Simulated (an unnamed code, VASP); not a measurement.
# SrO in VASP and in the unnamed code

The input INCAR:

```
PREC = Accurate
ENCUT = 600
EDIFF = 1E-6
ISMEAR = 0
SIGMA = 0.01
LREAL = False
LASPH = True
NELM = 120
ALGO = Normal
ISIF = 2
LWAVE = False
LCHARG = True
GGA = CA
LELF = True
LVHAR = True
NBANDS = 15
GGA_COMPAT = False
```

KPOINTS

```
Automatic mesh
0
Gamma
  8 8 8
```

Contents of POSCAR:

```
SrO
1.0
    0.0000000000      2.5070206759      2.5070206759
    2.5070206759      0.0000000000      2.5070206759
    2.5070206759      2.5070206759      0.0000000000
Sr O
1 1
Direct
    0.0000000000      0.0000000000      0.0000000000
    0.5000000000      0.5000000000      0.5000000000
```

Input for the unnamed code:

```yaml
crystal:
  lattice:
    - [0.0, 2.5070206759, 2.5070206759]
    - [2.5070206759, 0.0, 2.5070206759]
    - [2.5070206759, 2.5070206759, 0.0]
  atoms:
    - { symbol: Sr, position: [0.0, 0.0, 0.0] }
    - { symbol: O, position: [0.5, 0.5, 0.5] }
basis:
  ecutwfc: 420
kpoints:
  mp_grid: { grid: [8, 8, 8] }
  band_path:
    path:
      - [0.0, 0.0, 0.0]
      - [0.0, 0.0, 0.0]
      - [0.0, 0.0, 0.0]
      - [0.0, 0.0, 0.0]
      - [0.0, 0.0, 0.0]
      - [0.0, 0.0, 0.0]
      - [0.0, 0.0, 0.0]
      - [0.0, 0.0, 0.0]
      - [0.0, 0.0, 0.0]
      - [0.0, 0.0, 0.0]
      - [0.0, 0.0, 0.0]
      - [0.0, 0.0, 0.0]
      - [0.0, 0.0, 0.0]
      - [0.0, 0.0, 0.0]
      - [0.0, 0.0, 0.0]
      - [0.0, 0.0, 0.0]
      - [0.0, 0.0, 0.0]
      - [0.0, 0.0, 0.0]
      - [0.0, 0.0, 0.0]
      - [0.0, 0.0, 0.0]
      - [0.0, 0.0, 0.0]
      - [0.0, 0.0, 0.0]
      - [0.0, 0.0, 0.0]
      - [0.0, 0.0, 0.0]
      - [0.0, 0.0, 0.0]
      - [0.0, 0.0, 0.0]
      - [0.3, 0.3, 0.0]
      - [0.3166666667, 0.3166666667, 0.0]
      - [0.3333333333, 0.3333333333, 0.0]
      - [0.35, 0.35, 0.0]
      - [0.3666666667, 0.3666666667, 0.0]
      - [0.3833333333, 0.3833333333, 0.0]
      - [0.4, 0.4, 0.0]
      - [0.4166666667, 0.4166666667, 0.0]
      - [0.4333333333, 0.4333333333, 0.0]
      - [0.45, 0.45, 0.0]
      - [0.4666666667, 0.4666666667, 0.0]
      - [0.4833333333, 0.4833333333, 0.0]
      - [0.5, 0.5, 0.0]
      - [0.5, 0.5, 0.5]
      - [0.5, 0.5, 0.5]
      - [0.5, 0.5, 0.5]
      - [0.5, 0.5, 0.5]
      - [0.5, 0.5, 0.5]
      - [0.5, 0.5, 0.5]
      - [0.5, 0.5, 0.5]
      - [0.5, 0.5, 0.5]
      - [0.5, 0.5, 0.5]
      - [0.5, 0.5, 0.5]
      - [0.5, 0.5, 0.5]
      - [0.5, 0.5, 0.5]
      - [0.5, 0.5, 0.5]
      - [0.5, 0.5, 0.5]
      - [0.5, 0.5, 0.5]
      - [0.5, 0.5, 0.5]
      - [0.5, 0.5, 0.5]
      - [0.5, 0.5, 0.5]
      - [0.5, 0.5, 0.5]
      - [0.5, 0.5, 0.5]
      - [0.5, 0.5, 0.5]
      - [0.5, 0.5, 0.5]
      - [0.5, 0.5, 0.5]
      - [0.5, 0.5, 0.5]
      - [0.5, 0.5, 0.5]
      - [0.5, 0.5, 0.5]
    npoints: 1
hamiltonian:
  xc: lda
  pseudopotentials: { kind: paw, paw: { folder: soft_1 } }
scf:
  occupations: { method: fixed }
  n_extra_bands: 5
output:
  eigenvalues: true
```

Alike in both runs: task single point; functional LDA; k mesh 8 × 8 × 8; no spin polarisation.

|  | VASP | unnamed code |
| --- | --- | --- |
| version | VASP 6.6.1 | unnamed code |
| potentials or method | VASP PAW LDA potentials, release 64 (Sr_sv, O), cutoff 600 eV | scalar-relativistic, plane waves, PAW |
| occupations | gaussian, width 0.01 eV | fixed |
| valence electrons in the cell | 16 | 16 |

VASP gave:

- gap on the k mesh at the Fermi level (eV): 3.03
- least direct gap on the mesh (eV): 3.05

Task: What did the unnamed code give for the same quantities?

Result: gap on the k mesh at the Fermi level (eV): 3.10; least direct gap on the mesh (eV): 3.11.

LDA's correlation is that of Perdew and Zunger in VASP and of Perdew and Wang (1992) in the unnamed code.

How long it took:

- unnamed code: 0.52 s of wall time on 4 threads of an Intel Xeon 6975P-C (Granite Rapids), started by `dft run input.yaml --threads 4 --pin off --max-ram 10240MiB --backend cpu --events-out ev --progress --plain --runs-dir out`.

Each run was timed once on a shared host, so it is rough. A time includes anything else that the run computed. The unnamed code was a development build.
